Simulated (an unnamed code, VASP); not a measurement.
# One calculation of Cu3O2, two programs

```
Cu O
1.0
    -2.05365    2.05365    3.96440
     2.05365   -2.05365    3.96440
     2.05365    2.05365   -3.96440
Cu O
3 2
Direct
  0.25000 0.75000 0.50000
  0.75000 0.25000 0.50000
  0.00000 0.00000 0.00000
  0.00000 0.50000 0.50000
  0.50000 0.00000 0.50000
```

Alike in both runs: task single point; functional PBE; k mesh 14 × 14 × 14; occupations gaussian, width 0.15 eV; no spin polarisation.

|  | VASP | unnamed code |
| --- | --- | --- |
| version | VASP 6.6.1 | unnamed code |
| potentials or method | VASP PAW PBE potentials, release 64 (Cu, O) | scalar-relativistic, plane waves, PAW |
| plane-wave cutoff (eV) | 520 | 520 |
| valence electrons in the cell | 45 | 69 |

```tsv
	VASP	unnamed code	unnamed code less VASP
gap on the k mesh at the Fermi level (eV)	none	none	-
pressure (GPa)	-12.5	-12.9	-0.38
traceless stress, the component that is largest in VASP (GPa)	-12.81	-13.04	-0.235
```

A gap of «none» marks a metal or a gap that the smearing closes. The functional is the same, so the differences come from potentials, cutoffs and numerics. VASP's potentials hold 45 valence electrons a cell and the unnamed code's 69, so a difference there can come from the potentials and not from the codes.

How long it took:

|  | VASP | unnamed code |
| --- | --- | --- |
| wall time | not given | 18 s |
| run on | 1 core | 4 threads |
| processor | Intel Xeon 8259CL | Arm Neoverse V2 |
| launch command | `mpirun -np 1 vasp_std > vasp.out` | `dft run input.yaml --threads 4 --pin off --max-ram 8192MiB --backend cpu --events-out ev --progress --plain --runs-dir out` |

Each time is that of a single run on a shared host, so it is rough. A time includes anything else that the run computed. The unnamed code was a development build. These times show the scale of the cost.
